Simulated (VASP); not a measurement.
# CsH (P4/mmm) in VASP: a series of runs

The runs below take CsH through single point, with r2SCAN.

Program: VASP 6.6.1. These are calculated values, not measurements. Logs are shortened: lines on timing, memory, paths and dates and some standing lists are left out, and cuts for length are marked.

## (1) The cell of the first run

It takes space group P4/mmm (No. 123, tetragonal). Conventional cell: a = 3.742 Å, b = 3.742 Å, c = 3.864 Å, α = 90.00°, β = 90.00°, γ = 90.00°. Within 4.3 Å of Cs (site symmetry 4/mmm) lie 8 H at 3.28 Å and 6 Cs at 3.74 to 3.86 Å. H (site symmetry 4/mmm) has 8 Cs at 3.28 Å and 6 H at 3.74 to 3.86 Å within 4.3 Å.

## (2) Single point, r2SCAN (in-plane strain -0.02)

POSCAR reads:

```
CsH
1.0
    3.7420403692      0.0000000000      0.0000000000
    0.0000000000      3.7420403692      0.0000000000
    0.0000000000      0.0000000000      3.8642294425
Cs H
1 1
Direct
    0.0000000000      0.0000000000      0.0000000000
    0.5000000000      0.5000000000      0.5000000000
```

INCAR.step1 reads:

```
  ALGO = Normal
  EDIFF = 1E-5
  ENCUT = 550
  GGA = PE
  GGA_COMPAT = F
  ISMEAR = 0
  LASPH = T
  LCHARG = F
  LREAL = F
  LWAVE = T
  NBANDS = 12
  NELM = 120
  PREC = Accurate
  SIGMA = 0.01
```

INCAR.step2 reads:

```
  ALGO = Normal
  EDIFF = 1E-6
  ENCUT = 550
  GGA_COMPAT = F
  ISIF = 2
  ISMEAR = 0
  ISTART = 1
  LASPH = T
  LCHARG = T
  LELF = T
  LMIXTAU = T
  LREAL = F
  LVHAR = T
  LWAVE = F
  METAGGA = R2SCAN
  NBANDS = 12
  NELM = 120
  PREC = Accurate
  SIGMA = 0.01
```

KPOINTS reads:

```
k-points
0
Gamma
  6 6 6
```

Potentials or basis: VASP PAW PBE potentials, release 64 (Cs_sv, H).

The run is started by

```
cat potpaw_PBE.64/Cs_sv/POTCAR potpaw_PBE.64/H/POTCAR > POTCAR
cp INCAR.step1 INCAR
mpirun -np 1 vasp_std > vasp.out
cp INCAR.step2 INCAR
mpirun -np 1 vasp_std > vasp.out
```

OUTCAR:

```text
EDIFF = 1E-6
   ENCUT = 550
   ISIF = 2
   ISMEAR = 0
   ISTART = 1
   LASPH = T
   LREAL = F
   METAGGA = R2SCAN
   NELM = 120
   PREC = Accurate

 ion  position               nearest neighbor table
   1  0.000  0.000  0.000-
   2  0.500  0.500  0.500-

  LATTYP: Found a simple tetragonal cell.
 ALAT       =     3.7420403692
 C/A-ratio  =     1.0326530612

  Lattice vectors:

 A1 = (   3.7420403692,   0.0000000000,   0.0000000000)
 A2 = (   0.0000000000,   3.7420403692,   0.0000000000)
 A3 = (   0.0000000000,   0.0000000000,   3.8642294425)

Analysis of symmetry for initial positions (statically):
=====================================================================
 Subroutine PRICEL returns:
 Original cell was already a primitive cell.

 Routine SETGRP: Setting up the symmetry group for a
 simple tetragonal supercell.

 Subroutine GETGRP returns: Found 16 space group operations
 (whereof 16 operations were pure point group operations)
 out of a pool of 16 trial point group operations.

The static configuration has the point symmetry D_4h.

Analysis of symmetry for dynamics (positions and initial velocities):
=====================================================================
 Subroutine PRICEL returns:
 Original cell was already a primitive cell.

 Routine SETGRP: Setting up the symmetry group for a
 simple tetragonal supercell.

 Subroutine GETGRP returns: Found 16 space group operations
 (whereof 16 operations were pure point group operations)
 out of a pool of 16 trial point group operations.

The dynamic configuration has the point symmetry D_4h.

 Subroutine INISYM returns: Found 16 space group operations
 (whereof 16 operations are pure point group operations),
 and found     1 'primitive' translations

----------------------------------------------------------------------------------------

                                     Primitive cell

  volume of cell :      54.1103

  direct lattice vectors                    reciprocal lattice vectors
     3.742040369  0.000000000  0.000000000     0.267233889  0.000000000  0.000000000
     0.000000000  3.742040369  0.000000000     0.000000000  0.267233889  0.000000000
     0.000000000  0.000000000  3.864229443     0.000000000  0.000000000  0.258783805

  length of vectors
     3.742040369  3.742040369  3.864229443     0.267233889  0.267233889  0.258783805

  position of ions in fractional coordinates (direct lattice)
     0.000000000  0.000000000  0.000000000
     0.500000000  0.500000000  0.500000000

  ion indices of the primitive-cell ions
[... 85 lines left out ...]
   PSTRESS=    0.0 pullay stress
   NELECT =      10.0000    total number of electrons
   NUPDOWN=      -1.0000    fix difference up-down
   EMIN   =  10.00;   EMAX   =-10.00  energy-range for DOS
   EFERMI =   0.00;   METHOD = LEGACY
   ISMEAR =     0;   SIGMA  =   0.01  broadening in eV -4-tet -1-fermi 0-gaus
   EFERMI_NEDOS =   21; number of points for ismear=-14 and -15
   IALGO  =     38    algorithm
   IMIX   =      4    mixing-type and parameters
     AMIX     =   0.40;   BMIX     =  1.00
     AMIX_MAG =   1.60;   BMIX_MAG =  1.00
  volume/ion in A,a.u.               =      27.06       182.58
  Fermi-wavevector in a.u.,A,eV,Ry     =   0.932499  1.762167 11.830997  0.869554
  Thomas-Fermi vector in A             =   2.059103
   LORBIT       =      0    0 simple, 1 ext, 2 COOP (PROOUT), +10 PAW based schemes
   METAGGA = R2SCAN    functional components
   LHFCALC =     F    Hartree Fock is set to
   AEXX    =    0.0000 exact exchange contribution
   IVDW    =     0    specifies the selected vdW correction
   LEPSILON=     F    determine dielectric tensor
   LRPA    =     F    only Hartree local field effects (RPA)
 non-spin polarized calculation
 Gauss-broadening in eV      SIGMA  =   0.01
  energy-cutoff  :      550.00
  volume of cell :       54.11
 maximum number of plane-waves:      1616
 NGX is ok and might be reduce to    30

 number of electron       9.9999999 magnetization

 Free energy of the ion-electron system (eV)
  ---------------------------------------------------
  ext. energy  EPLUGINS =         0.00000000
  ---------------------------------------------------
  free energy    TOTEN  =       -28.94873122 eV

  energy without entropy =      -28.94873122  energy(sigma->0) =      -28.94873122

 E-fermi :   0.6749     XC(G=0):  -8.3945

 val. band max:        0.5822917234   @ k =   0.5000   0.5000   0.5000
 cond. band min:       3.5581957576   @ k =   0.5000   0.5000   0.5000
 fundamental gap:      2.9759040343
 Fermi energy:         0.6749234100

 k-point     1 :       0.0000    0.0000    0.0000
  band No.  band energies     occupation
      1     -21.8915      2.00000
      2      -7.6185      2.00000
      3      -7.4694      2.00000
      4      -7.4694      2.00000
      5      -1.3356      2.00000
      6       4.3704      0.00000
      7       4.4055      0.00000
      8       8.8021      0.00000
      9      10.6481      0.00000
     10      10.6481      0.00000
     11      10.9221      0.00000
     12      11.5621      0.00000
[... 331 lines left out ...]
 k-point    24 :       0.5000    0.0000    0.3333
  band No.  band energies     occupation
      1     -21.5901      2.00000
      2      -8.9893      2.00000
      3      -8.4011      2.00000
      4      -7.1980      2.00000
      5      -0.4437      2.00000
      6       5.2170      0.00000
      7       6.9264      0.00000
      8       7.4911      0.00000
      9       7.9624      0.00000
     10       8.9761      0.00000
     11       9.5132      0.00000
     12      11.8478      0.00000

 [... further k-points ...]

------------------------ aborting loop because EDIFF is reached ----------------------------------------

  FORCE on cell =-STRESS in cart. coord.  units (eV):
  Direction    XX          YY          ZZ          XY          YZ          ZX
  --------------------------------------------------------------------------------------
  -------------------------------------------------------------------------------------
  Total        0.3270728      0.3270728     -0.1762488      0.0000000      0.0000000      0.0000000
  in kB        9.6844558      9.6844558     -5.2186338      0.0000000      0.0000000      0.0000000
  external PRESSURE =       4.7167593 kB  Pullay stress =       0.0000000 kB

 VOLUME and BASIS-vectors are now :
 -----------------------------------------------------------------------------
  energy-cutoff  :      550.00
  volume of cell :       54.11
      direct lattice vectors                 reciprocal lattice vectors
     3.742040369  0.000000000  0.000000000     0.267233889  0.000000000  0.000000000
     0.000000000  3.742040369  0.000000000     0.000000000  0.267233889  0.000000000
     0.000000000  0.000000000  3.864229443     0.000000000  0.000000000  0.258783805

 POSITION                                       TOTAL-FORCE (eV/Angst)
 -----------------------------------------------------------------------------------
      0.00000      0.00000      0.00000         0.000000      0.000000      0.000000
      1.87102      1.87102      1.93211         0.000000      0.000000      0.000000
 -----------------------------------------------------------------------------------
    total drift:                                0.000000     -0.000000     -0.000000

  FREE ENERGIE OF THE ION-ELECTRON SYSTEM (eV)
  ---------------------------------------------------
  free  energy   TOTEN  =       -28.9487312156 eV

  energy  without entropy=      -28.9487312156  energy(sigma->0) =      -28.94873122
```

Run time: 1.7 min. Hardware: 1 thread of Intel Xeon 8481C, shared host; peak memory 0.18 GiB.

Results:

```yaml
Free_energy: -28.9487 eV
Pressure: 0.5 GPa
Band_gap_on_the_k_mesh: 2.98 eV
```

Caveat: the cell differs from its parent crystal (in-plane strain -0.02); the PAW data sets were made with another functional, which shifts forces and pressure a little; spin-orbit coupling is left out, which moves the levels of the heavy elements.

## (3) Single point, r2SCAN (film at in-plane strain +0.01)

POSCAR reads:

```
CsH
1.0
    3.8565926254      0.0000000000      0.0000000000
    0.0000000000      3.8565926254      0.0000000000
    0.0000000000      0.0000000000      3.8161210011
Cs H
1 1
Direct
    0.0000000000      0.0000000000      0.0000000000
    0.5000000000      0.5000000000      0.5000000000
```

INCAR.step1 reads:

```
SYSTEM = CsH
PREC = Accurate
ENCUT = 550
ISMEAR = 0
SIGMA = 0.01
LREAL = .False.
LASPH = .True.
NELM = 120
NBANDS = 12
GGA = PE
ALGO = Normal
EDIFF = 1E-5
LWAVE = .True.
LCHARG = .False.
GGA_COMPAT = .False.
```

INCAR.step2 reads:

```
SYSTEM = CsH
PREC = Accurate
ENCUT = 550
EDIFF = 1E-6
ISMEAR = 0
SIGMA = 0.01
LREAL = .False.
LASPH = .True.
NELM = 120
ALGO = Normal
ISIF = 2
LWAVE = .False.
LCHARG = .False.
METAGGA = R2SCAN
LMIXTAU = .True.
NBANDS = 12
ISTART = 1
GGA_COMPAT = .False.
```

KPOINTS reads:

```
Automatic mesh
0
Gamma
  6 6 6
  0 0 0
```

Potentials or basis: VASP PAW PBE potentials, release 64 (Cs_sv, H).

The run is started by

```
cat potpaw_PBE.64/Cs_sv/POTCAR potpaw_PBE.64/H/POTCAR > POTCAR
cp INCAR.step1 INCAR
mpirun -np 1 vasp_std > vasp.out
cp INCAR.step2 INCAR
mpirun -np 1 vasp_std > vasp.out
```

Wall time 2 min (1 thread of Intel Xeon (Emerald Rapids), shared host); peak memory 0.18 GiB.

It converged, with:

| Quantity | Value |
| --- | --- |
| Free energy | -28.9556 eV |
| Pressure | -0.2 GPa |
| Band gap on the k mesh | 3.13 eV |

Stress tensor (GPa, compression positive):
```
-0.39  0.00  0.00
 0.00 -0.39  0.00
 0.00  0.00  0.07
```

Levels at points of the mesh, in eV from the valence-band top:
```
           k point  band 1  band 2  band 3  band 4  band 5  band 6  band 7  band 8  band 9  band 10
(0.00, 0.00, 0.00)  -22.50   -8.24   -8.24   -8.20   -1.89    3.80    3.81    7.81    9.79     9.88
(0.50, 0.00, 0.00)  -22.36   -9.66   -8.10   -8.06   -0.28    3.15    4.56    6.51    6.65    10.28
(0.50, 0.50, 0.00)  -22.21   -9.37   -9.37   -7.93   -1.21    4.91    6.86    7.30    7.30     7.58
(0.00, 0.00, 0.50)  -22.34   -9.71   -8.09   -8.09   -0.27    3.18    4.61    6.48    6.48    10.23
(0.50, 0.00, 0.50)  -22.20   -9.43   -9.35   -7.96   -1.19    4.96    6.72    7.31    7.32     7.42
(0.50, 0.50, 0.50)  -22.06   -9.22   -9.15   -9.15    0.00    3.13    3.13    3.21   12.00    12.13
```

Caveat: the cell differs from its parent crystal (film at in-plane strain +0.01); the PAW data sets were made with another functional, which shifts forces and pressure a little; spin-orbit coupling is left out, which moves the levels of the heavy elements. A k mesh can miss the band edges.

## (4) Single point, r2SCAN (in-plane strain -0.01, then relaxed in part)

POSCAR reads:

```
CsH
1.0
    3.7802244546      0.0000000000      0.0000000000
    0.0000000000      3.7802244546      0.0000000000
    0.0000000000      0.0000000000      3.8128488808
Cs H
1 1
Direct
    0.0000000000      0.0000000000      0.0000000000
    0.5000000000      0.5000000000      0.5000000000
```

INCAR.step1 reads:

```
PREC     = Accurate       # precision mode
ENCUT    = 550            # plane-wave cutoff, eV
ISMEAR   = 0              # smearing method
SIGMA    = 0.01           # smearing width, eV
LREAL    = False          # projectors in reciprocal space
LASPH    = True           # aspherical terms in the spheres
NELM     = 120            # most SCF steps
NBANDS   = 12             # bands
GGA      = PE             # functional
ALGO     = Normal         # electronic algorithm
EDIFF    = 1E-5           # SCF threshold, eV
LWAVE    = True           # write WAVECAR
LCHARG   = False          # write CHGCAR
GGA_COMPAT= False
```

INCAR.step2 reads:

```
PREC     = Accurate       # precision mode
ENCUT    = 550            # plane-wave cutoff, eV
EDIFF    = 1E-6           # SCF threshold, eV
ISMEAR   = 0              # smearing method
SIGMA    = 0.01           # smearing width, eV
LREAL    = False          # projectors in reciprocal space
LASPH    = True           # aspherical terms in the spheres
NELM     = 120            # most SCF steps
ALGO     = Normal         # electronic algorithm
ISIF     = 2              # what is computed and relaxed
LWAVE    = False          # write WAVECAR
LCHARG   = False          # write CHGCAR
METAGGA  = R2SCAN         # meta-GGA
LMIXTAU  = True         
NBANDS   = 12             # bands
ISTART   = 1            
GGA_COMPAT= False
```

KPOINTS reads:

```
Automatic mesh
0
Gamma
  6 6 6
```

The run is started by

```
cat potpaw_PBE.64/Cs_sv/POTCAR potpaw_PBE.64/H/POTCAR > POTCAR
cp INCAR.step1 INCAR
mpirun -np 1 vasp_std > vasp.out
cp INCAR.step2 INCAR
mpirun -np 1 vasp_std > vasp.out
```

Wall time 1.7 min (1 thread of Intel Xeon (Emerald Rapids), shared host); peak memory 0.18 GiB.

It converged, with:

| Item | Value |
| --- | --- |
| Free energy | -28.9548 eV |
| Pressure | 0.3 GPa |
| Band gap on the k mesh | 3.10 eV |

Stress tensor (GPa, compression positive):
```
0.48 0.00 0.00
0.00 0.48 0.00
0.00 0.00 0.08
```

Levels at points of the mesh, in eV from the valence-band top:
| k point | band 3 | band 4 | band 5 | band 6 | band 7 | band 8 |
| --- | --- | --- | --- | --- | --- | --- |
| (0.00, 0.00, 0.00) | -8.10 | -8.10 | -1.91 | 3.81 | 3.82 | 8.16 |
| (0.50, 0.00, 0.00) | -7.97 | -7.93 | -0.22 | 3.27 | 4.63 | 6.57 |
| (0.50, 0.50, 0.00) | -9.39 | -7.82 | -1.25 | 5.08 | 6.85 | 7.55 |
| (0.00, 0.00, 0.50) | -7.95 | -7.95 | -0.23 | 3.24 | 4.59 | 6.71 |
| (0.50, 0.00, 0.50) | -9.35 | -7.79 | -1.27 | 5.04 | 6.97 | 7.54 |
| (0.50, 0.50, 0.50) | -9.17 | -9.11 | 0.00 | 3.10 | 3.16 | 3.16 |

Caveat: the cell differs from its parent crystal (in-plane strain -0.01, then relaxed in part); the PAW data sets were made with another functional, which shifts forces and pressure a little; spin-orbit coupling is left out, which moves the levels of the heavy elements. A k mesh can miss the band edges.

## (5) The runs side by side

| cell | gap on the mesh (eV) | pressure (GPa) |
| --- | --- | --- |
| a = 3.742, b = 3.742, c = 3.864 Å, 2 atoms | 2.98 | 0.5 |
| a = 3.857, b = 3.857, c = 3.816 Å, 2 atoms | 3.13 | -0.2 |
| a = 3.780, b = 3.780, c = 3.813 Å, 2 atoms | 3.10 | 0.3 |

Alike in all rows: task single point; level r2SCAN; potentials or basis VASP PAW PBE potentials, release 64 (Cs_sv, H); no spin polarisation; k mesh 6 × 6 × 6; cutoff (eV) 550; smearing gaussian 0.01 eV.

Caveats: the PAW data sets were made with another functional, which shifts forces and pressure a little; spin-orbit coupling is left out, which moves the levels of the heavy elements.

Total energies depend on the potentials used, so only differences within one code and one set of settings carry meaning.
